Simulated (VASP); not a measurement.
# Se (Fd-3m) in VASP: a series of runs, part 2 of 2

VASP 6.6.1.

## (3) Single point, r2SCAN (27.38 Å³/atom)

This run uses another cell than the first one, of 27.38 Å³/atom.

Input file POSCAR:

```
Se
1.0
    0.0000000000      3.0138543544      3.0138543544
    3.0138543544      0.0000000000      3.0138543544
    3.0138543544      3.0138543544      0.0000000000
Se
2
Direct
    0.1250000000      0.1250000000      0.1250000000
    0.8750000000      0.8750000000      0.8750000000
```

Input file INCAR.step1:

```
SYSTEM = Se
ALGO = Normal
EDIFF = 1E-4
ENCUT = 520
GGA = PE
ISMEAR = -1
LASPH = .True.
LCHARG = .False.
LREAL = .False.
LWAVE = .True.
NBANDS = 13
NELM = 100
PREC = Accurate
SIGMA = 0.1
```

Input file INCAR.step2:

```
SYSTEM = Se
ALGO = Normal
EDIFF = 1E-6
ENCUT = 520
ISIF = 2
ISMEAR = -1
ISTART = 1
LASPH = .True.
LCHARG = .False.
LMIXTAU = .True.
LREAL = .False.
LWAVE = .False.
METAGGA = R2SCAN
NBANDS = 13
NELM = 100
PREC = Accurate
SIGMA = 0.1
```

Input file KPOINTS:

```
k-points
0
Gamma
  10 10 10
  0 0 0
```

Potentials or basis: VASP PAW PBE potentials, release 64 (Se).

Launch:

```console
> cat potpaw_PBE.64/Se/POTCAR > POTCAR
> cp INCAR.step1 INCAR
> mpirun -np 1 vasp_std > vasp.out
> cp INCAR.step2 INCAR
> mpirun -np 1 vasp_std > vasp.out
```

OUTCAR:

```text
SYSTEM = Se
   EDIFF = 1E-6
   ENCUT = 520
   ISIF = 2
   ISMEAR = -1
   ISTART = 1
   LASPH = .True.
   LREAL = .False.
   METAGGA = R2SCAN
   NELM = 100
   PREC = Accurate

 ion  position               nearest neighbor table
   1  0.125  0.125  0.125-   2 2.61   2 2.61   2 2.61   2 2.61
   2  0.875  0.875  0.875-   1 2.61   1 2.61   1 2.61   1 2.61

  LATTYP: Found a face centered cubic cell.
 ALAT       =     6.0277087088

  Lattice vectors:

 A1 = (   0.0000000000,   3.0138543544,   3.0138543544)
 A2 = (   3.0138543544,   0.0000000000,   3.0138543544)
 A3 = (   3.0138543544,   3.0138543544,   0.0000000000)

Analysis of symmetry for initial positions (statically):
=====================================================================
 Subroutine PRICEL returns:
 Original cell was already a primitive cell.

 Routine SETGRP: Setting up the symmetry group for a
 face centered cubic supercell.

 Subroutine GETGRP returns: Found 48 space group operations
 (whereof 12 operations were pure point group operations)
 out of a pool of 48 trial point group operations.

The static configuration has the point symmetry D_3d.
 The point group associated with its full space group is O_h .

Analysis of symmetry for dynamics (positions and initial velocities):
=====================================================================
 Subroutine PRICEL returns:
 Original cell was already a primitive cell.

 Routine SETGRP: Setting up the symmetry group for a
 face centered cubic supercell.

 Subroutine GETGRP returns: Found 48 space group operations
 (whereof 12 operations were pure point group operations)
 out of a pool of 48 trial point group operations.

The dynamic configuration has the point symmetry D_3d.
 The point group associated with its full space group is O_h .

 Subroutine INISYM returns: Found 48 space group operations
 (whereof 12 operations are pure point group operations),
 and found     1 'primitive' translations

----------------------------------------------------------------------------------------

                                     Primitive cell

  volume of cell :      54.7516

  direct lattice vectors                    reciprocal lattice vectors
     0.000000000  3.013854354  3.013854354    -0.165900518  0.165900518  0.165900518
     3.013854354  0.000000000  3.013854354     0.165900518 -0.165900518  0.165900518
     3.013854354  3.013854354  0.000000000     0.165900518  0.165900518 -0.165900518

  length of vectors
     4.262233703  4.262233703  4.262233703     0.287348127  0.287348127  0.287348127

  position of ions in fractional coordinates (direct lattice)
     0.125000000  0.125000000  0.125000000
     0.875000000  0.875000000  0.875000000

  ion indices of the primitive-cell ions
   primitive index   ion index
                 1           1
                 2           2

----------------------------------------------------------------------------------------

 KPOINTS: k-points

Automatic generation of k-mesh.
 Grid dimensions read from file:
 generate k-points for:   10   10   10

 Generating k-lattice:

  Cartesian coordinates                     Fractional coordinates (reciprocal lattice)
[... 41 lines left out ...]
 [... further k-points ...]
   k-points           NKPTS =     47   k-points in BZ     NKDIM =     47   number of bands    NBANDS=     13
   number of dos      NEDOS =    301   number of ions     NIONS =      2
   total plane-waves  NPLWV =  32768
   dimension x,y,z NGX =    32 NGY =   32 NGZ =   32
   dimension x,y,z NGXF=    64 NGYF=   64 NGZF=   64
   ions per type =               2
   NGX,Y,Z   is equivalent  to a cutoff of  12.48, 12.48, 12.48 a.u.
   NGXF,Y,Z  is equivalent  to a cutoff of  24.96, 24.96, 24.96 a.u.
 SYSTEM =  Se
   PREC   = accura    normal or accurate (medium, high low for compatibility)
   ISTART =      1    job   : 0-new  1-cont  2-samecut
   ICHARG =      0    charge: 1-file 2-atom 10-const
   ISPIN  =      1    spin polarized calculation?
   LNONCOLLINEAR =      F non collinear calculations
   LSORBIT =      F    spin-orbit coupling
   LASPH  =      T    aspherical Exc in radial PAW
   ENCUT  =  520.0 eV  38.22 Ry    6.18 a.u.   7.92  7.92  7.92*2*pi/ulx,y,z
   NELM   =    100;   NELMIN=  2; NELMDL=  0     # of ELM steps
   EDIFF  = 0.1E-05   stopping-criterion for ELM
   LREAL  =      F    real-space projection
   EDIFFG = 0.1E-04   stopping-criterion for IOM
   NSW    =      0    number of steps for IOM
   IBRION =     -1    ionic relax: 0-MD 1-quasi-New 2-CG
   NFREE  =      0    steps in history (QN), initial steepest desc. (CG)
   ISIF   =      2    stress and relaxation
   ISYM   =      2    0-nonsym 1-usesym 2-fastsym
   POTIM  = 0.5000    time-step for ionic-motion
   TEBEG  =    0.0;   TEEND  =   0.0 temperature during run
   PSTRESS=    0.0 pullay stress
   NELECT =      12.0000    total number of electrons
   NUPDOWN=      -1.0000    fix difference up-down
   EMIN   =  10.00;   EMAX   =-10.00  energy-range for DOS
   EFERMI =   0.00;   METHOD = LEGACY
   ISMEAR =    -1;   SIGMA  =   0.10  broadening in eV -4-tet -1-fermi 0-gaus
   EFERMI_NEDOS =   21; number of points for ismear=-14 and -15
   IALGO  =     38    algorithm
   IMIX   =      4    mixing-type and parameters
     AMIX     =   0.40;   BMIX     =  1.00
     AMIX_MAG =   1.60;   BMIX_MAG =  1.00
  volume/ion in A,a.u.               =      27.38       184.74
  Fermi-wavevector in a.u.,A,eV,Ry     =   0.987044  1.865242 13.255544  0.974255
  Thomas-Fermi vector in A             =   2.118469
   LORBIT       =      0    0 simple, 1 ext, 2 COOP (PROOUT), +10 PAW based schemes
   METAGGA = R2SCAN    functional components
   LHFCALC =     F    Hartree Fock is set to
   AEXX    =    0.0000 exact exchange contribution
   IVDW    =     0    specifies the selected vdW correction
   LEPSILON=     F    determine dielectric tensor
   LRPA    =     F    only Hartree local field effects (RPA)
 non-spin polarized calculation
  energy-cutoff  :      520.00
  volume of cell :       54.75
 maximum number of plane-waves:      1490
   NGX = 15   NGY = 15   NGZ = 15

 number of electron      12.0000002 magnetization

 Free energy of the ion-electron system (eV)
  ---------------------------------------------------
  ext. energy  EPLUGINS =         0.00000000
  ---------------------------------------------------
  free energy    TOTEN  =       -27.16987799 eV

  energy without entropy =      -27.11745391  energy(sigma->0) =      -27.14366595

 E-fermi :   3.1849     XC(G=0):  -9.2849

 val. band max:        3.1578834813   @ k =  -0.2000   0.2000   0.0000
 cond. band min:       3.1972044548   @ k =  -0.3000   0.1000   0.0000
 fundamental gap:      0.0393209736
 Fermi energy:         3.1848803536

 k-point     1 :       0.0000    0.0000    0.0000
  band No.  band energies     occupation
      1     -13.8680      2.00000
      2      -6.8961      2.00000
      3      -0.9871      2.00000
      4      -0.9871      2.00000
      5      -0.9871      2.00000
      6       2.1409      1.99994
      7       2.1409      1.99994
      8       2.1409      1.99994
      9       7.9382      0.00000
     10      11.1437      0.00000
     11      11.1437      0.00000
     12      13.3126      0.00000
     13      13.3126      0.00000
[... 354 lines left out ...]
  band No.  band energies     occupation
      1     -12.5136      2.00000
      2      -9.7720      2.00000
      3      -2.6713      2.00000
      4      -2.5040      2.00000
      5       0.8109      2.00000
      6       1.3462      2.00000
      7       5.0326      0.00000
      8       5.0501      0.00000
      9       8.7537      0.00000
     10      11.0023      0.00000
     11      13.0059      0.00000
     12      14.4563      0.00000
     13      14.9035      0.00000

 [... further k-points ...]

------------------------ aborting loop because EDIFF is reached ----------------------------------------

  FORCE on cell =-STRESS in cart. coord.  units (eV):
  Direction    XX          YY          ZZ          XY          YZ          ZX
  --------------------------------------------------------------------------------------
  -------------------------------------------------------------------------------------
  Total        2.3533617      2.3533617      2.3533617      0.0000000      0.0000000     -0.0000000
  in kB       68.8656248     68.8656248     68.8656248      0.0000000      0.0000000     -0.0000000
  external PRESSURE =      68.8656248 kB  Pullay stress =       0.0000000 kB

 VOLUME and BASIS-vectors are now :
 -----------------------------------------------------------------------------
  energy-cutoff  :      520.00
  volume of cell :       54.75
      direct lattice vectors                 reciprocal lattice vectors
     0.000000000  3.013854354  3.013854354    -0.165900518  0.165900518  0.165900518
     3.013854354  0.000000000  3.013854354     0.165900518 -0.165900518  0.165900518
     3.013854354  3.013854354  0.000000000     0.165900518  0.165900518 -0.165900518

 POSITION                                       TOTAL-FORCE (eV/Angst)
 -----------------------------------------------------------------------------------
      0.75346      0.75346      0.75346        -0.000000      0.000000      0.000000
      5.27425      5.27425      5.27425         0.000000     -0.000000     -0.000000
 -----------------------------------------------------------------------------------
    total drift:                                0.000000      0.000000     -0.000000

  FREE ENERGIE OF THE ION-ELECTRON SYSTEM (eV)
  ---------------------------------------------------
  free  energy   TOTEN  =       -27.1698779858 eV

  energy  without entropy=      -27.1174539057  energy(sigma->0) =      -27.14366595
```

OUTCAR.step1:

```text
SYSTEM = Se
   EDIFF = 1E-4
   ENCUT = 520
   GGA = PE
   ISMEAR = -1
   LASPH = .True.
   LREAL = .False.
[... 605 lines left out ...]
      0.75346      0.75346      0.75346         0.000000     -0.000000     -0.000000
      5.27425      5.27425      5.27425        -0.000000      0.000000      0.000000
 -----------------------------------------------------------------------------------
    total drift:                                0.000000      0.000000     -0.000000

  FREE ENERGIE OF THE ION-ELECTRON SYSTEM (eV)
  ---------------------------------------------------
  free  energy   TOTEN  =        -5.8337509366 eV

  energy  without entropy=       -5.7799308589  energy(sigma->0) =       -5.80684090
```

Run time: 35 s. Hardware: 1 thread of Intel Xeon 6975P-C (Granite Rapids), shared host; peak memory 0.19 GiB.

What came out:

```
Free energy            : -27.1699 eV
Pressure               : 6.9 GPa
Band gap on the k mesh : zero (bands 6 and 7 overlap by 1.31 eV)
```

Levels at points of the mesh, in eV from the Fermi level:
```csv
k point,band 3,band 4,band 5,band 6,band 7,band 8,band 9,band 10
"(0.00, 0.00, 0.00)",-4.17,-4.17,-4.17,-1.04,-1.04,-1.04,4.75,7.96
"(0.50, 0.00, 0.00)",-5.04,-5.04,-4.70,0.26,0.26,2.42,7.28,7.31
"(0.50, 0.50, 0.00)",-5.98,-5.98,-2.24,-2.24,2.79,2.79,6.75,6.75
```

Caveat: the cell stands under pressure; the PAW data sets were made with another functional, which shifts forces and pressure a little.

## (4) Single point, r2SCAN (28.62 Å³/atom)

This run uses another cell than the first one, of 28.62 Å³/atom.

Input file POSCAR:

```
Se
1.0
    0.0000000000      3.0588438880      3.0588438880
    3.0588438880      0.0000000000      3.0588438880
    3.0588438880      3.0588438880      0.0000000000
Se
2
Direct
    0.1250000000      0.1250000000      0.1250000000
    0.8750000000      0.8750000000      0.8750000000
```

Input file INCAR.step1:

```
SYSTEM = Se
PREC = Accurate
ENCUT = 520
ISMEAR = -1
SIGMA = 0.1
LREAL = .False.
LASPH = .True.
NELM = 100
NBANDS = 13
GGA = PE
ALGO = Normal
EDIFF = 1E-4
LWAVE = .True.
LCHARG = .False.
```

Input file INCAR.step2:

```
SYSTEM = Se
PREC = Accurate
ENCUT = 520
EDIFF = 1E-6
ISMEAR = -1
SIGMA = 0.1
LREAL = .False.
LASPH = .True.
NELM = 100
ALGO = Normal
ISIF = 2
LWAVE = .False.
LCHARG = .False.
METAGGA = R2SCAN
LMIXTAU = .True.
NBANDS = 13
ISTART = 1
```

Input file KPOINTS:

```
regular mesh
0
Gamma
  10 10 10
  0 0 0
```

Launch:

```console
> cat potpaw_PBE.64/Se/POTCAR > POTCAR
> cp INCAR.step1 INCAR
> mpirun -np 1 vasp_std > vasp.out
> cp INCAR.step2 INCAR
> mpirun -np 1 vasp_std > vasp.out
```

Run time: 33 s. Hardware: 1 thread of Intel Xeon 6975P-C (Granite Rapids), shared host; peak memory 0.19 GiB.

Results (log left out):

```yaml
Free_energy: -27.2544 eV
Pressure: 4.1 GPa
Band_gap_on_the_k_mesh: zero (bands 6 and 7 overlap by 1.25 eV)
```

Levels at points of the mesh, in eV from the Fermi level:
| k point | band 3 | band 4 | band 5 | band 6 | band 7 | band 8 | band 9 | band 10 |
| --- | --- | --- | --- | --- | --- | --- | --- | --- |
| (0.00, 0.00, 0.00) | -4.00 | -4.00 | -4.00 | -0.96 | -0.96 | -0.96 | 4.75 | 8.02 |
| (0.50, 0.00, 0.00) | -4.81 | -4.81 | -4.57 | 0.28 | 0.28 | 2.19 | 7.27 | 7.28 |
| (0.50, 0.50, 0.00) | -5.71 | -5.71 | -2.16 | -2.16 | 2.61 | 2.61 | 6.68 | 6.68 |

Caveat: the cell stands under pressure; the PAW data sets were made with another functional, which shifts forces and pressure a little.

## (5) Single point, r2SCAN (29.86 Å³/atom)

This run uses another cell than the first one, of 29.86 Å³/atom.

Input file POSCAR:

```
Se
1.0
    0.0000000000      3.1025475624      3.1025475624
    3.1025475624      0.0000000000      3.1025475624
    3.1025475624      3.1025475624      0.0000000000
Se
2
Direct
    0.1250000000      0.1250000000      0.1250000000
    0.8750000000      0.8750000000      0.8750000000
```

Input file INCAR.step1:

```
SYSTEM = Se
ALGO     = Normal         ! electronic algorithm
EDIFF    = 1E-4           ! SCF threshold, eV
ENCUT    = 520            ! plane-wave cutoff, eV
GGA      = PE             ! functional
ISMEAR   = -1             ! smearing method
LASPH    = .True.         ! aspherical terms in the spheres
LCHARG   = .False.        ! write CHGCAR
LREAL    = .False.        ! projectors in reciprocal space
LWAVE    = .True.         ! write WAVECAR
NBANDS   = 13             ! bands
NELM     = 100            ! most SCF steps
PREC     = Accurate       ! precision mode
SIGMA    = 0.1            ! smearing width, eV
```

Input file INCAR.step2:

```
SYSTEM = Se
ALGO     = Normal         ! electronic algorithm
EDIFF    = 1E-6           ! SCF threshold, eV
ENCUT    = 520            ! plane-wave cutoff, eV
ISIF     = 2              ! what is computed and relaxed
ISMEAR   = -1             ! smearing method
ISTART   = 1            
LASPH    = .True.         ! aspherical terms in the spheres
LCHARG   = .True.         ! write CHGCAR
LELF     = .True.         ! ELF
LMIXTAU  = .True.       
LREAL    = .False.        ! projectors in reciprocal space
LVHAR    = .True.       
LWAVE    = .False.        ! write WAVECAR
METAGGA  = R2SCAN         ! meta-GGA
NBANDS   = 13             ! bands
NELM     = 100            ! most SCF steps
PREC     = Accurate       ! precision mode
SIGMA    = 0.1            ! smearing width, eV
```

Input file KPOINTS:

```
k-points
0
Gamma
  10 10 10
  0 0 0
```

Launch:

```console
> cat potpaw_PBE.64/Se/POTCAR > POTCAR
> cp INCAR.step1 INCAR
> mpirun -np 1 vasp_std > vasp.out
> cp INCAR.step2 INCAR
> mpirun -np 1 vasp_std > vasp.out
```

Wall time 59 s (1 thread of Intel Xeon 6975P-C (Granite Rapids), shared host); peak memory 0.22 GiB.

The run converged. Its results:

- Free energy: -27.2995 eV
- Pressure: 1.8 GPa
- Band gap on the k mesh: zero (bands 6 and 7 overlap by 1.19 eV)

Levels at points of the mesh, in eV from the Fermi level:
```tsv
k point	band 3	band 4	band 5	band 6	band 7	band 8	band 9	band 10
(0.00, 0.00, 0.00)	-3.83	-3.83	-3.83	-0.89	-0.89	-0.89	4.74	8.09
(0.50, 0.00, 0.00)	-4.61	-4.61	-4.43	0.30	0.30	1.99	7.23	7.28
(0.50, 0.50, 0.00)	-5.45	-5.45	-2.08	-2.08	2.44	2.44	6.62	6.62
```

Caveat: the PAW data sets were made with another functional, which shifts forces and pressure a little.

## (6) Single point, r2SCAN (31.11 Å³/atom)

Input file POSCAR:

```
Se
1.0
    0.0000000000      3.1450534959      3.1450534959
    3.1450534959      0.0000000000      3.1450534959
    3.1450534959      3.1450534959      0.0000000000
Se
2
Direct
    0.1250000000      0.1250000000      0.1250000000
    0.8750000000      0.8750000000      0.8750000000
```

Input file INCAR.step1:

```
SYSTEM = Se
  PREC = Accurate
  ENCUT = 520
  ISMEAR = -1
  SIGMA = 0.1
  LREAL = .FALSE.
  LASPH = .TRUE.
  NELM = 100
  NBANDS = 13
  GGA = PE
  ALGO = Normal
  EDIFF = 1E-4
  LWAVE = .TRUE.
  LCHARG = .FALSE.
```

Input file INCAR.step2:

```
SYSTEM = Se
  PREC = Accurate
  ENCUT = 520
  EDIFF = 1E-7
  ISMEAR = -1
  SIGMA = 0.1
  LREAL = .FALSE.
  LASPH = .TRUE.
  NELM = 100
  ALGO = Normal
  ISIF = 2
  LWAVE = .FALSE.
  LCHARG = .TRUE.
  METAGGA = R2SCAN
  LMIXTAU = .TRUE.
  LELF = .TRUE.
  LVHAR = .TRUE.
  NBANDS = 13
  ISTART = 1
```

Input file KPOINTS:

```
Automatic mesh
0
G
  10 10 10
  0 0 0
```

Potentials or basis: VASP PAW PBE potentials, release 64 (Se).

Launch:

```console
> cat potpaw_PBE.64/Se/POTCAR > POTCAR
> cp INCAR.step1 INCAR
> mpirun -np 1 vasp_std > vasp.out
> cp INCAR.step2 INCAR
> mpirun -np 1 vasp_std > vasp.out
```

It took 64 s on 1 thread of Intel Xeon 6975P-C (Granite Rapids), shared host; peak memory 0.22 GiB.

The run converged. Its results:

```yaml
Free_energy: -27.3125 eV
Pressure: -0.1 GPa
Band_gap_on_the_k_mesh: zero (bands 6 and 7 overlap by 1.14 eV)
```

Levels at points of the mesh, in eV from the Fermi level:
| k point | band 3 | band 4 | band 5 | band 6 | band 7 | band 8 | band 9 | band 10 |
| --- | --- | --- | --- | --- | --- | --- | --- | --- |
| (0.00, 0.00, 0.00) | -3.67 | -3.67 | -3.67 | -0.82 | -0.82 | -0.82 | 4.74 | 8.15 |
| (0.50, 0.00, 0.00) | -4.41 | -4.41 | -4.29 | 0.32 | 0.32 | 1.81 | 7.19 | 7.28 |
| (0.50, 0.50, 0.00) | -5.21 | -5.21 | -2.00 | -2.00 | 2.29 | 2.29 | 6.58 | 6.58 |

Caveat: the PAW data sets were made with another functional, which shifts forces and pressure a little.

## (7) Overview

```csv
cell,k mesh,gap on the mesh (eV),pressure (GPa)
"a = 4.448 Å, angles 60.0°, 2 atoms",9 × 9 × 9,none,0.0
"a = 4.262 Å, angles 60.0°, 2 atoms",10 × 10 × 10,none,6.9
"a = 4.326 Å, angles 60.0°, 2 atoms",10 × 10 × 10,none,4.1
"a = 4.388 Å, angles 60.0°, 2 atoms",10 × 10 × 10,none,1.8
"a = 4.448 Å, angles 60.0°, 2 atoms",10 × 10 × 10,none,-0.1
```

Alike in all rows: task single point; level r2SCAN; potentials or basis VASP PAW PBE potentials, release 64 (Se); no spin polarisation; cutoff (eV) 520; smearing fermi-dirac 0.1 eV.

Caveats: the PAW data sets were made with another functional, which shifts forces and pressure a little; the cell stands under pressure (at least some runs).

Total energies depend on the potentials used, so only differences within one code and one set of settings carry meaning.

The gap in the log of VASP goes by the Fermi energy; the results here count the filled bands.